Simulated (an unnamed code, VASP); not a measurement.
## Au2S3 in VASP and in the unnamed code

```
S Au
1.0
     5.38924    0.00000    0.00000
    -2.69462    4.66722    0.00000
     0.00000    0.00000    4.07423
S Au
3 2
Direct
  0.25237 0.25237 0.00000
  0.74763 0.00000 0.00000
  0.00000 0.74763 0.00000
  0.33333 0.66667 0.36306
  0.66667 0.33333 0.63694
```

Change from the starting cell: species swapped into the Ce2O3 type (P321, No. 150).

Alike in both runs: functional PBE; k mesh 3 × 3 × 2; occupations gaussian, width 0.15 eV; no spin polarisation.

The unnamed code relaxed the structure, and its values are those at the end. VASP's run is a single point on that final structure, the one shown.

```csv
,VASP,unnamed code
version,VASP 6.6.1,unnamed code
potentials or method,"VASP PAW PBE potentials, release 64 (S, Au), cutoff 500 eV","scalar-relativistic, plane waves, PAW"
valence electrons in the cell,40,56
```

|  | VASP | unnamed code | unnamed code less VASP |
| --- | --- | --- | --- |
| gap on the k mesh at the Fermi level (eV) | none | none | - |
| pressure (GPa) | 0.0 | 0.2 | +0.17 |
| rms of the force components (eV/Å) | 0.047 | 0.028 | -0.0193 |

A gap of «none» marks a metal or a gap that the smearing closes. The functional is the same, so the differences come from potentials, cutoffs and numerics. VASP's potentials hold 40 valence electrons a cell and the unnamed code's 56, so a difference there can come from the potentials and not from the codes.

The k mesh is coarse, so the values compare programs but aren't converged. Spin-orbit coupling is off throughout.

Cost of the runs:

|  | VASP | unnamed code |
| --- | --- | --- |
| wall time | not given | 38 s |
| run on | 1 core | 1 thread |
| processor | Intel Xeon Platinum 8488C (Sapphire Rapids) | Arm Neoverse V1 |
| launch command | `mpirun -np 1 vasp_std > vasp.out` | `dft run input.yaml --threads 1 --pin off --max-ram 2560MiB --backend cpu --events-out ev --progress --plain --runs-dir out` |

Each run was timed once on a shared host, so it is rough. The unnamed code's time covers its whole relaxation, of 16 steps. The unnamed code was a development build. These times show the scale of the cost.
